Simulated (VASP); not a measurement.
# CdSe (P6_3mc) in VASP: a series of runs

The runs below take CdSe through single point, with PBEsol.

Everything below comes from runs of VASP 6.6.1. Logs are shortened: lines on timing, memory, paths and dates and some standing lists are left out, and cuts for length are marked.

### Step 1. The cell of the first run

Symmetry: P6_3mc, No. 186, hexagonal system. The conventional cell has a = 4.139 Å, b = 4.139 Å, c = 7.181 Å, α = 90.00°, β = 90.00°, γ = 120.00°. Cd (site symmetry 3m) has 4 Se at 2.59 to 2.60 Å within 3.4 Å. Within 3.4 Å of Se (site symmetry 3m) lie 4 Cd at 2.59 to 2.60 Å.

### Step 2. Single point, PBEsol (strained cell)

INCAR

```
SYSTEM = CdSe
ALGO = Normal
EDIFF = 1E-6
ENCUT = 500
GGA = PS
GGA_COMPAT = .FALSE.
ISIF = 2
ISMEAR = 0
LASPH = .TRUE.
LCHARG = .FALSE.
LREAL = .FALSE.
LWAVE = .FALSE.
NBANDS = 26
NELM = 120
PREC = Accurate
SIGMA = 0.02
```

KPOINTS

```
k-points
0
G
  9 9 4
  0 0 0
```

POSCAR

```
CdSe
1.0
    4.1386337231      0.0000000000      0.0000000000
   -2.0693168616      3.5841619412      0.0000000000
    0.0000000000      0.0000000000      7.1814829295
Cd Se
2 2
Direct
    0.3333333333      0.6666666667      0.0072085400
    0.6666666667      0.3333333333      0.5072085400
    0.3333333333      0.6666666667      0.3687914600
    0.6666666667      0.3333333333      0.8687914600
```

Potentials or basis: VASP PAW PBE potentials, release 64 (Cd, Se).

On the command line:

```
$ cat potpaw_PBE.64/Cd/POTCAR potpaw_PBE.64/Se/POTCAR > POTCAR
$ mpirun -np 1 vasp_std > vasp.out
```

OUTCAR:

```text
SYSTEM = CdSe
   EDIFF = 1E-6
   ENCUT = 500
   GGA = PS
   ISIF = 2
   ISMEAR = 0
   LASPH = .TRUE.
   LREAL = .FALSE.
   NELM = 120
   PREC = Accurate

 ion  position               nearest neighbor table
   1  0.333  0.667  0.007-   4 2.59   4 2.59   4 2.59   3 2.60
   2  0.667  0.333  0.507-   3 2.59   3 2.59   3 2.59   4 2.60
   3  0.333  0.667  0.369-   2 2.59   2 2.59   2 2.59   1 2.60
   4  0.667  0.333  0.869-   1 2.59   1 2.59   1 2.59   2 2.60

  LATTYP: Found a hexagonal cell.
 ALAT       =     4.1386337231
 C/A-ratio  =     1.7352303707

  Lattice vectors:

 A1 = (   4.1386337231,   0.0000000000,   0.0000000000)
 A2 = (  -2.0693168616,   3.5841619412,   0.0000000000)
 A3 = (   0.0000000000,   0.0000000000,   7.1814829295)

Analysis of symmetry for initial positions (statically):
=====================================================================
 Subroutine PRICEL returns:
 Original cell was already a primitive cell.

 Routine SETGRP: Setting up the symmetry group for a
 hexagonal supercell.

 Subroutine GETGRP returns: Found 12 space group operations
 (whereof  6 operations were pure point group operations)
 out of a pool of 24 trial point group operations.

The static configuration has the point symmetry C_3v.
 The point group associated with its full space group is C_6v.

Analysis of symmetry for dynamics (positions and initial velocities):
=====================================================================
 Subroutine PRICEL returns:
 Original cell was already a primitive cell.

 Routine SETGRP: Setting up the symmetry group for a
 hexagonal supercell.

 Subroutine GETGRP returns: Found 12 space group operations
 (whereof  6 operations were pure point group operations)
 out of a pool of 24 trial point group operations.

The dynamic configuration has the point symmetry C_3v.
 The point group associated with its full space group is C_6v.

 Subroutine INISYM returns: Found 12 space group operations
 (whereof  6 operations are pure point group operations),
 and found     1 'primitive' translations

----------------------------------------------------------------------------------------

                                     Primitive cell

  volume of cell :     106.5268

  direct lattice vectors                    reciprocal lattice vectors
     4.138633723  0.000000000  0.000000000     0.241625635  0.139502625  0.000000000
    -2.069316862  3.584161941  0.000000000     0.000000000  0.279005250  0.000000000
     0.000000000  0.000000000  7.181482929     0.000000000  0.000000000  0.139247006

  length of vectors
     4.138633723  4.138633723  7.181482929     0.279005250  0.279005250  0.139247006

  position of ions in fractional coordinates (direct lattice)
     0.333333333  0.666666667  0.007208540
     0.666666667  0.333333333  0.507208540
     0.333333333  0.666666667  0.368791460
     0.666666667  0.333333333  0.868791460

  ion indices of the primitive-cell ions
   primitive index   ion index
                 1           1
                 2           2
                 3           3
                 4           4

----------------------------------------------------------------------------------------

 KPOINTS: k-points

Automatic generation of k-mesh.
 Grid dimensions read from file:
 generate k-points for:    9    9    4

 Generating k-lattice:

  Cartesian coordinates                     Fractional coordinates (reciprocal lattice)
     0.026847293  0.015500292  0.000000000     0.111111111  0.000000000  0.000000000
     0.000000000  0.031000583  0.000000000     0.000000000  0.111111111  0.000000000
     0.000000000  0.000000000  0.034811752     0.000000000  0.000000000  0.250000000

  Length of vectors
     0.031000583  0.031000583  0.034811752

  Shift w.r.t. Gamma in fractional coordinates (k-lattice)
     0.000000000  0.000000000  0.000000000

 Subroutine IBZKPT returns following result:
 ===========================================

 Found     36 irreducible k-points:

 Following reciprocal coordinates:
            Coordinates               Weight
  0.000000  0.000000  0.000000      1.000000
  0.111111  0.000000  0.000000      6.000000
  0.222222  0.000000  0.000000      6.000000
  0.333333  0.000000  0.000000      6.000000
  0.444444  0.000000  0.000000      6.000000
  0.111111  0.111111  0.000000      6.000000
[... 16 lines left out ...]
  0.333333  0.222222  0.250000     24.000000
  0.333333  0.333333  0.250000      4.000000
 [... further k-points ...]
   k-points           NKPTS =     36   k-points in BZ     NKDIM =     36   number of bands    NBANDS=     26
   number of dos      NEDOS =    301   number of ions     NIONS =      4
   total plane-waves  NPLWV =  48600
   dimension x,y,z NGX =    30 NGY =   30 NGZ =   54
   dimension x,y,z NGXF=    60 NGYF=   60 NGZF=  108
   ions per type =               2   2
   NGX,Y,Z   is equivalent  to a cutoff of  12.05, 12.05, 12.50 a.u.
   NGXF,Y,Z  is equivalent  to a cutoff of  24.10, 24.10, 25.00 a.u.
 SYSTEM =  CdSe
   PREC   = accura    normal or accurate (medium, high low for compatibility)
   ISTART =      0    job   : 0-new  1-cont  2-samecut
   ICHARG =      2    charge: 1-file 2-atom 10-const
   ISPIN  =      1    spin polarized calculation?
   LNONCOLLINEAR =      F non collinear calculations
   LSORBIT =      F    spin-orbit coupling
   LASPH  =      T    aspherical Exc in radial PAW
   ENCUT  =  500.0 eV  36.75 Ry    6.06 a.u.   7.55  7.55 13.09*2*pi/ulx,y,z
   NELM   =    120;   NELMIN=  2; NELMDL= -5     # of ELM steps
   EDIFF  = 0.1E-05   stopping-criterion for ELM
   LREAL  =      F    real-space projection
   EDIFFG = 0.1E-04   stopping-criterion for IOM
   NSW    =      0    number of steps for IOM
   IBRION =     -1    ionic relax: 0-MD 1-quasi-New 2-CG
   NFREE  =      0    steps in history (QN), initial steepest desc. (CG)
   ISIF   =      2    stress and relaxation
   ISYM   =      2    0-nonsym 1-usesym 2-fastsym
   POTIM  = 0.5000    time-step for ionic-motion
   TEBEG  =    0.0;   TEEND  =   0.0 temperature during run
   PSTRESS=    0.0 pullay stress
   NELECT =      36.0000    total number of electrons
   NUPDOWN=      -1.0000    fix difference up-down
   EMIN   =  10.00;   EMAX   =-10.00  energy-range for DOS
   EFERMI =   0.00;   METHOD = LEGACY
   ISMEAR =     0;   SIGMA  =   0.02  broadening in eV -4-tet -1-fermi 0-gaus
   EFERMI_NEDOS =   21; number of points for ismear=-14 and -15
   IALGO  =     38    algorithm
   IMIX   =      4    mixing-type and parameters
     AMIX     =   0.40;   BMIX     =  1.00
     AMIX_MAG =   1.60;   BMIX_MAG =  1.00
  volume/ion in A,a.u.               =      26.63       179.72
  Fermi-wavevector in a.u.,A,eV,Ry     =   1.140310  2.154873 17.691734  1.300306
  Thomas-Fermi vector in A             =   2.277012
   LORBIT       =      0    0 simple, 1 ext, 2 COOP (PROOUT), +10 PAW based schemes
   GGA     = PS    functional components
   LHFCALC =     F    Hartree Fock is set to
   AEXX    =    0.0000 exact exchange contribution
   IVDW    =     0    specifies the selected vdW correction
   LEPSILON=     F    determine dielectric tensor
   LRPA    =     F    only Hartree local field effects (RPA)
 non-spin polarized calculation
 Gauss-broadening in eV      SIGMA  =   0.02
  energy-cutoff  :      500.00
  volume of cell :      106.53
 maximum number of plane-waves:      2748
 NGX is ok and might be reduce to    30

 number of electron      35.9999991 magnetization

 Free energy of the ion-electron system (eV)
  ---------------------------------------------------
  ext. energy  EPLUGINS =         0.00000000
  ---------------------------------------------------
  free energy    TOTEN  =       -12.24630060 eV

  energy without entropy =      -12.24630060  energy(sigma->0) =      -12.24630060

 E-fermi :   1.4574     XC(G=0):  -9.3545

 val. band max:        1.3711902878   @ k =   0.0000   0.0000   0.0000
 cond. band min:       1.8417652707   @ k =   0.0000   0.0000   0.0000
 fundamental gap:      0.4705749830
 Fermi energy:         1.4574447819

 k-point     1 :       0.0000    0.0000    0.0000
  band No.  band energies     occupation
      1     -11.6771      2.00000
      2     -11.2728      2.00000
      3      -6.8785      2.00000
      4      -6.8207      2.00000
      5      -6.8207      2.00000
      6      -6.7393      2.00000
[... 18 lines left out ...]
     25       8.4730      0.00000
     26       8.6567      0.00000

 k-point     2 :       0.1111    0.0000    0.0000
  band No.  band energies     occupation
      1     -11.6305      2.00000
      2     -11.2486      2.00000
      3      -6.8620      2.00000
      4      -6.8061      2.00000
      5      -6.7935      2.00000
      6      -6.7213      2.00000
[... 18 lines left out ...]
     25       8.4940      0.00000
     26       8.7781      0.00000

 k-point     3 :       0.2222    0.0000    0.0000
  band No.  band energies     occupation
      1     -11.5080      2.00000
      2     -11.1898      2.00000
      3      -6.8220      2.00000
      4      -6.7743      2.00000
      5      -6.7185      2.00000
      6      -6.6625      2.00000
[... 18 lines left out ...]
     25       8.5470      0.00000
     26       9.0233      0.00000

 k-point     4 :       0.3333    0.0000    0.0000
  band No.  band energies     occupation
      1     -11.3577      2.00000
      2     -11.1305      2.00000
      3      -6.7794      2.00000
      4      -6.7489      2.00000
      5      -6.6533      2.00000
      6      -6.6035      2.00000
[... 18 lines left out ...]
     25       8.9759      0.00000
     26       9.8870      0.00000
[... 496 lines left out ...]
      1     -11.2586      2.00000
      2     -11.1344      2.00000
      3      -6.7502      2.00000
      4      -6.7253      2.00000
      5      -6.6318      2.00000
      6      -6.6166      2.00000
[... 18 lines left out ...]
     25       8.8204      0.00000
     26       9.5634      0.00000

 k-point    23 :       0.3333    0.2222    0.2500
  band No.  band energies     occupation
      1     -11.1747      2.00000
      2     -11.1126      2.00000
      3      -6.7552      2.00000
      4      -6.6899      2.00000
      5      -6.6256      2.00000
      6      -6.5964      2.00000
[... 18 lines left out ...]
     25       9.4712      0.00000
     26       9.8391      0.00000

 k-point    24 :       0.3333    0.3333    0.2500
  band No.  band energies     occupation
      1     -11.1258      2.00000
      2     -11.1258      2.00000
      3      -6.7637      2.00000
      4      -6.6447      2.00000
      5      -6.6447      2.00000
      6      -6.5941      2.00000
[... 18 lines left out ...]
     25      10.1422      0.00000
     26      10.1427      0.00000

 [... further k-points ...]

------------------------ aborting loop because EDIFF is reached ----------------------------------------

  FORCE on cell =-STRESS in cart. coord.  units (eV):
  Direction    XX          YY          ZZ          XY          YZ          ZX
  --------------------------------------------------------------------------------------
  -------------------------------------------------------------------------------------
  Total        2.8707163      2.8707163      1.1145120     -0.0000000      0.0000000      0.0000000
  in kB       43.1759701     43.1759701     16.7624144     -0.0000000      0.0000000      0.0000000
  external PRESSURE =      34.3714515 kB  Pullay stress =       0.0000000 kB

 VOLUME and BASIS-vectors are now :
 -----------------------------------------------------------------------------
  energy-cutoff  :      500.00
  volume of cell :      106.53
      direct lattice vectors                 reciprocal lattice vectors
     4.138633723  0.000000000  0.000000000     0.241625635  0.139502625  0.000000000
    -2.069316862  3.584161941  0.000000000     0.000000000  0.279005250  0.000000000
     0.000000000  0.000000000  7.181482929     0.000000000  0.000000000  0.139247006

 POSITION                                       TOTAL-FORCE (eV/Angst)
 -----------------------------------------------------------------------------------
     -0.00000      2.38944      0.05177        -0.000000      0.000000      0.005928
      2.06932      1.19472      3.64251         0.000000      0.000000      0.005928
     -0.00000      2.38944      2.64847        -0.000000     -0.000000     -0.005928
      2.06932      1.19472      6.23921         0.000000      0.000000     -0.005928
 -----------------------------------------------------------------------------------
    total drift:                               -0.000000     -0.000000      0.001307

  FREE ENERGIE OF THE ION-ELECTRON SYSTEM (eV)
  ---------------------------------------------------
  free  energy   TOTEN  =       -12.2463006041 eV

  energy  without entropy=      -12.2463006041  energy(sigma->0) =      -12.24630060
```

Run time: 78 s. Hardware: 1 thread of Intel Xeon 8259CL, shared host; peak memory 0.25 GiB.

Results:

| Property | Result |
| --- | --- |
| Free energy | -12.2463 eV |
| Pressure | 3.4 GPa |
| Largest force | 0.006 eV/Å |
| Band gap on the k mesh | 0.47 eV |

Forces on the atoms (eV/Å):
```
Cd   0.000  0.000  0.006
Cd   0.000  0.000  0.006
Se   0.000  0.000 -0.006
Se   0.000  0.000 -0.006
```

Stress tensor (GPa, compression positive):
```
4.32 0.00 0.00
0.00 4.32 0.00
0.00 0.00 1.68
```

Caveat: the cell differs from its parent crystal (strained cell); the cell stands under pressure; semilocal functionals underestimate gaps, and a narrow one can read as zero; the PAW data sets were made with another functional, which shifts forces and pressure a little.

### Step 3. Single point, PBEsol (strained cell)

INCAR

```
SYSTEM = CdSe
PREC = Accurate
ENCUT = 500
EDIFF = 1E-6
ISMEAR = 0
SIGMA = 0.02
LREAL = .FALSE.
LASPH = .TRUE.
NELM = 120
ALGO = Normal
ISIF = 2
LWAVE = .FALSE.
LCHARG = .FALSE.
GGA = PS
NBANDS = 26
GGA_COMPAT = .FALSE.
```

KPOINTS

```
regular mesh
0
G
  9 9 4
  0 0 0
```

POSCAR

```
CdSe
1.0
    4.1386337231      0.0000000000      0.0000000000
   -2.0693168616      3.5841619412      0.0000000000
    0.0000000000      0.0000000000      7.2400312647
Cd Se
2 2
Direct
    0.3333333333      0.6666666667      0.0079259676
    0.6666666667      0.3333333333      0.5079259676
    0.3333333333      0.6666666667      0.3680740324
    0.6666666667      0.3333333333      0.8680740324
```

Potentials or basis: VASP PAW PBE potentials, release 64 (Cd, Se).

On the command line:

```
$ cat potpaw_PBE.64/Cd/POTCAR potpaw_PBE.64/Se/POTCAR > POTCAR
$ mpirun -np 1 vasp_std > vasp.out
```

Wall time 74 s (1 thread of Intel Xeon 8259CL, shared host); peak memory 0.25 GiB.

Results (log left out):

* Free energy: -12.2531 eV
* Pressure: 2.9 GPa
* Largest force: 0.006 eV/Å
* Band gap on the k mesh: 0.42 eV

Forces in eV/Å, atoms in the order of the input:
```
Cd   0.000  0.000  0.006
Cd   0.000  0.000  0.006
Se   0.000  0.000 -0.006
Se   0.000  0.000 -0.006
```

Stress tensor (GPa, compression positive):
```
3.89 0.00 0.00
0.00 3.89 0.00
0.00 0.00 0.78
```

Levels at points of the mesh, in eV from the valence-band top:
| k point | band 15 | band 16 | band 17 | band 18 | band 19 | band 20 | band 21 | band 22 |
| --- | --- | --- | --- | --- | --- | --- | --- | --- |
| (0.00, 0.00, 0.00) | -0.76 | -0.43 | 0.00 | 0.00 | 0.42 | 2.55 | 5.46 | 5.99 |
| (0.00, 0.00, 0.50) | -0.40 | -0.40 | -0.40 | -0.40 | 2.43 | 2.43 | 5.54 | 5.54 |

Caveat: the cell differs from its parent crystal (strained cell); semilocal functionals underestimate gaps, and a narrow one can read as zero; the PAW data sets were made with another functional, which shifts forces and pressure a little.
